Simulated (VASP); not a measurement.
A run of VASP 6.6.1 is set up as follows.

INCAR

```
ALGO = Normal ; EDIFF = 1E-6
ENCUT = 520 ; GGA = PE
GGA_COMPAT = False ; ISIF = 2
ISMEAR = -1 ; LASPH = True
LCHARG = True ; LELF = True
LMAXMIX = 6 ; LREAL = False
LVHAR = True ; LWAVE = False
NBANDS = 30 ; NELM = 200
PREC = Accurate ; SIGMA = 0.1
```

File KPOINTS:

```
k-points
0
Gamma
  4 3 3
```

File POSCAR:

```
La2Mg4Au
1.0
    4.5848320000      0.1214080000     -0.0026320000
    2.1498350000     -5.4988140000     -0.0691990000
    0.0047150000     -0.1035460000     -8.1940880000
Au La Mg
1 2 4
Direct
    0.8231250000      0.3880740000      0.7594160000
    0.1567390000      0.8606360000      0.7621700000
    0.9112720000      0.1336490000      0.2576540000
    0.2888460000      0.2802420000      0.9698960000
    0.7034410000      0.5844810000      0.4402430000
    0.5945960000      0.7321360000      0.0893370000
    0.4385120000      0.3177950000      0.5474270000
```

Potentials or basis: VASP PAW PBE potentials, release 64 (Au, La, Mg).

Command:

```bash
$ cat potpaw_PBE.64/Au/POTCAR potpaw_PBE.64/La/POTCAR potpaw_PBE.64/Mg/POTCAR > POTCAR
$ mpirun -np 1 vasp_std > vasp.out
```

(1) Predict the largest force.

(2) Estimate the band gap on the k mesh.

(3) What does it give for the pressure?

## Answers

(1) 3.006 eV/Å.

(2) zero (an odd number of electrons rules out a gap without spin polarisation).

(3) 0.5 GPa.

Caveat: the k points lie up to 0.38 Å⁻¹ apart, too coarse for converged energies and pressures of a metal; spin-orbit coupling is left out, which moves the levels of the heavy elements; forces of over 1 eV/Å act on the atoms, so gaps and moduli don't describe the material at rest.

The PBE single point behind this (7 atoms in its input) needed 3.6 min on one MPI rank of Intel Xeon 8481C. The host was shared with other jobs, which can slow a run.
